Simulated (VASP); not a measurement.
# Pd in VASP: a series of runs, part 2 of 2

VASP 6.6.1. Earlier steps stand in the parts before.

## 3. Electric field gradients, PBE (z stretched by +1 % at fixed volume)

INCAR

```
ALGO = Normal ; EDIFF = 1E-8
ENCUT = 400 ; GGA = PE
GGA_COMPAT = F ; ISIF = 2
ISMEAR = -1 ; LASPH = T
LCHARG = F ; LEFG = T
LREAL = F ; LWAVE = F
NBANDS = 11 ; NELM = 120
PREC = Accurate ; SIGMA = 0.08
```

KPOINTS

```
k-points
0
Gamma
  19 19 19
```

POSCAR

```
Pd
1.0
    0.0000000000      1.9628550129      1.9923713230
    1.9628550129      0.0000000000      1.9923713230
    1.9628550129      1.9628550129      0.0000000000
Pd
1
Direct
    0.0000000000      0.0000000000      0.0000000000
```

Potentials or basis: VASP PAW PBE potentials, release 64 (Pd).

On the command line:

```
$ cat potpaw_PBE.64/Pd/POTCAR > POTCAR
$ mpirun -np 1 vasp_std > vasp.out
```

OUTCAR:

```text
EDIFF = 1E-8
   ENCUT = 400
   GGA = PE
   ISIF = 2
   ISMEAR = -1
   LASPH = T
   LREAL = F
   NELM = 120
   PREC = Accurate

 ion  position               nearest neighbor table
   1  0.000  0.000  0.000-

  LATTYP: Found a body centered tetragonal cell.
 ALAT       =     2.7758961802
 C/A-ratio  =     1.4354797108

  Lattice vectors:

 A1 = (  -1.9628550129,   0.0000000000,   1.9923713230)
 A2 = (   1.9628550129,   0.0000000000,   1.9923713230)
 A3 = (   0.0000000000,   1.9628550129,  -1.9923713230)

Analysis of symmetry for initial positions (statically):
=====================================================================
 Subroutine PRICEL returns:
 Original cell was already a primitive cell.

 Routine SETGRP: Setting up the symmetry group for a
 body centered tetragonal supercell.

 Subroutine GETGRP returns: Found 16 space group operations
 (whereof 16 operations were pure point group operations)
 out of a pool of 16 trial point group operations.

The static configuration has the point symmetry D_4h.

Analysis of symmetry for dynamics (positions and initial velocities):
=====================================================================
 Subroutine PRICEL returns:
 Original cell was already a primitive cell.

 Routine SETGRP: Setting up the symmetry group for a
 body centered tetragonal supercell.

 Subroutine GETGRP returns: Found 16 space group operations
 (whereof 16 operations were pure point group operations)
 out of a pool of 16 trial point group operations.

The dynamic configuration has the point symmetry D_4h.

 Subroutine INISYM returns: Found 16 space group operations
 (whereof 16 operations are pure point group operations),
 and found     1 'primitive' translations

----------------------------------------------------------------------------------------

                                     Primitive cell

  volume of cell :      15.3524

  direct lattice vectors                    reciprocal lattice vectors
     0.000000000  1.962855013  1.992371323    -0.254730990  0.254730990  0.250957236
     1.962855013  0.000000000  1.992371323     0.254730990 -0.254730990  0.250957236
     1.962855013  1.962855013  0.000000000     0.254730990  0.254730990 -0.250957236

  length of vectors
     2.796845239  2.796845239  2.775896180     0.439039051  0.439039051  0.439039051

  position of ions in fractional coordinates (direct lattice)
     0.000000000  0.000000000  0.000000000

  ion indices of the primitive-cell ions
   primitive index   ion index
                 1           1

----------------------------------------------------------------------------------------

 KPOINTS: k-points

Automatic generation of k-mesh.
 Grid dimensions read from file:
[... 72 lines left out ...]
   ISYM   =      2    0-nonsym 1-usesym 2-fastsym
   POTIM  = 0.5000    time-step for ionic-motion
   TEBEG  =    0.0;   TEEND  =   0.0 temperature during run
   PSTRESS=    0.0 pullay stress
   NELECT =      10.0000    total number of electrons
   NUPDOWN=      -1.0000    fix difference up-down
   EMIN   =  10.00;   EMAX   =-10.00  energy-range for DOS
   EFERMI =   0.00;   METHOD = LEGACY
   ISMEAR =    -1;   SIGMA  =   0.08  broadening in eV -4-tet -1-fermi 0-gaus
   EFERMI_NEDOS =   21; number of points for ismear=-14 and -15
   IALGO  =     38    algorithm
   IMIX   =      4    mixing-type and parameters
     AMIX     =   0.40;   BMIX     =  1.00
     AMIX_MAG =   1.60;   BMIX_MAG =  1.00
  volume/ion in A,a.u.               =      15.35       103.60
  Fermi-wavevector in a.u.,A,eV,Ry     =   1.419110  2.681728 27.400391  2.013872
  Thomas-Fermi vector in A             =   2.540165
   LORBIT       =      0    0 simple, 1 ext, 2 COOP (PROOUT), +10 PAW based schemes
   GGA     = PE    functional components
   LHFCALC =     F    Hartree Fock is set to
   AEXX    =    0.0000 exact exchange contribution
   IVDW    =     0    specifies the selected vdW correction
   LEPSILON=     F    determine dielectric tensor
   LRPA    =     F    only Hartree local field effects (RPA)
 non-spin polarized calculation
  energy-cutoff  :      400.00
  volume of cell :       15.35
 maximum number of plane-waves:       293
   NGX =  9   NGY =  9   NGZ =  9

 number of electron      10.0000000 magnetization

 number of electron       9.9999993 magnetization

 Free energy of the ion-electron system (eV)
  ---------------------------------------------------
  ext. energy  EPLUGINS =         0.00000000
  ---------------------------------------------------
  free energy    TOTEN  =        -5.23984095 eV

  energy without entropy =       -5.19390188  energy(sigma->0) =       -5.21687141

 E-fermi :   9.1487     XC(G=0): -12.9354

 val. band max:        9.1472734428   @ k =  -0.4737   0.3158   0.0526
 cond. band min:       9.1492208383   @ k =  -0.2105   0.3684   0.3158
 fundamental gap:      0.0019473955
 Fermi energy:         9.1487432121

 k-point     1 :       0.0000    0.0000    0.0000
  band No.  band energies     occupation
      1       2.2881      2.00000
      2       6.3772      2.00000
      3       6.5113      2.00000
      4       6.5113      2.00000
      5       7.9025      2.00000
      6       8.0389      2.00000
      7      26.2937      0.00000
      8      30.6194      0.00000
      9      30.9461      0.00000
     10      30.9461      0.00000
     11      35.4581      0.00000
[... 309 lines left out ...]
 k-point    24 :      -0.2632    0.0526    0.0000
  band No.  band energies     occupation
      1       4.1900      2.00000
      2       6.5189      2.00000
      3       6.7241      2.00000
      4       6.8079      2.00000
      5       8.0724      2.00000
      6       8.5667      1.99862
      7      22.2163      0.00000
      8      26.9162      0.00000
      9      30.5891      0.00000
     10      33.5968      0.00000
     11      33.7166      0.00000

 [... further k-points ...]

------------------------ aborting loop because EDIFF is reached ----------------------------------------

  FORCE on cell =-STRESS in cart. coord.  units (eV):
  Direction    XX          YY          ZZ          XY          YZ          ZX
  --------------------------------------------------------------------------------------
  -------------------------------------------------------------------------------------
  Total       -0.0399065     -0.0399065     -0.1122621      0.0000000     -0.0000000     -0.0000000
  in kB       -4.1646433     -4.1646433    -11.7156621      0.0000000     -0.0000000     -0.0000000
  external PRESSURE =      -6.6816495 kB  Pullay stress =       0.0000000 kB

 VOLUME and BASIS-vectors are now :
 -----------------------------------------------------------------------------
  energy-cutoff  :      400.00
  volume of cell :       15.35
      direct lattice vectors                 reciprocal lattice vectors
     0.000000000  1.962855013  1.992371323    -0.254730990  0.254730990  0.250957236
     1.962855013  0.000000000  1.992371323     0.254730990 -0.254730990  0.250957236
     1.962855013  1.962855013  0.000000000     0.254730990  0.254730990 -0.250957236

 POSITION                                       TOTAL-FORCE (eV/Angst)
 -----------------------------------------------------------------------------------
      0.00000      0.00000      0.00000         0.000000     -0.000000     -0.000000
 -----------------------------------------------------------------------------------
    total drift:                                0.000000      0.000000      0.000000

  FREE ENERGIE OF THE ION-ELECTRON SYSTEM (eV)
  ---------------------------------------------------
  free  energy   TOTEN  =        -5.2398409507 eV

  energy  without entropy=       -5.1939018772  energy(sigma->0) =       -5.21687141

 Electric field gradients (V/A^2)
---------------------------------------------------------------------
 ion       V_xx      V_yy      V_zz      V_xy      V_xz      V_yz
---------------------------------------------------------------------
   1       1.116     1.116    -2.232     0.001    -0.000    -0.000
---------------------------------------------------------------------

 Electric field gradients after diagonalization (V/A^2)
 (convention: |V_zz| > |V_xx| > |V_yy|)
----------------------------------------------------------------------
 ion       V_xx      V_yy      V_zz     asymmetry (V_yy - V_xx)/ V_zz
----------------------------------------------------------------------
   1       1.117     1.115    -2.232       0.001
----------------------------------------------------------------------

           NMR quadrupolar parameters

 Cq : quadrupolar parameter    Cq=e*Q*V_zz/h
 eta: asymmetry parameters     (V_yy - V_xx)/ V_zz
 Q  : nuclear electric quadrupole moment in mb (millibarn)
----------------------------------------------------------------------
 ion       Cq(MHz)       eta       Q (mb)
----------------------------------------------------------------------
   1      -0.005       0.001       1.000
----------------------------------------------------------------------
```

OSZICAR:

```text
N       E                     dE             d eps       ncg     rms          rms(c)
DAV:   1     0.340310358904E+02    0.34031E+02   -0.43142E+03 12284   0.672E+02
DAV:   2    -0.505557932636E+01   -0.39087E+02   -0.37887E+02 13847   0.159E+02
DAV:   3    -0.550698247415E+01   -0.45140E+00   -0.44984E+00 14404   0.180E+01
DAV:   4    -0.550922275468E+01   -0.22403E-02   -0.22400E-02 14579   0.137E+00
DAV:   5    -0.550924965519E+01   -0.26901E-04   -0.26900E-04 15936   0.132E-01    0.694E+00
DAV:   6    -0.525070539286E+01    0.25854E+00   -0.11364E+00 14797   0.855E+00    0.339E+00
DAV:   7    -0.524303324025E+01    0.76722E-02   -0.83111E-03 15270   0.633E-01    0.185E+00
DAV:   8    -0.523983585055E+01    0.31974E-02   -0.91355E-04 15042   0.214E-01    0.486E-02
DAV:   9    -0.523983748079E+01   -0.16302E-05   -0.24562E-05 15766   0.409E-02    0.169E-02
DAV:  10    -0.523984127216E+01   -0.37914E-05   -0.29202E-06 14953   0.157E-02    0.400E-03
DAV:  11    -0.523984086077E+01    0.41139E-06   -0.38945E-08 16235   0.197E-03    0.101E-03
DAV:  12    -0.523984094179E+01   -0.81026E-07   -0.12403E-09 10547   0.310E-04    0.122E-04
DAV:  13    -0.523984095071E+01   -0.89125E-08   -0.25678E-10  9698   0.153E-04
   1 F= -.52398410E+01 E0= -.52168714E+01  d E =-.459391E-01
```

It took 48 s on 1 thread of Intel Xeon 8481C, shared host; peak memory 0.17 GiB.

What came out:

| Property | Result |
| --- | --- |
| Free energy | -5.2398 eV |
| Pressure | -0.7 GPa |
| Band gap on the k mesh | zero (bands 5 and 6 overlap by 1.47 eV) |
| Largest electric field gradient by atom | Pd -2.2 V/Å² |

Electric field gradients, principal values (V/Å²):
```tsv
atom	least	middle	greatest (by size)
1 Pd	1.115	1.117	-2.232
```

Caveat: without QUAD_EFG the Cq values of the log hold for a quadrupole moment of 1 mb, not for the nuclei.
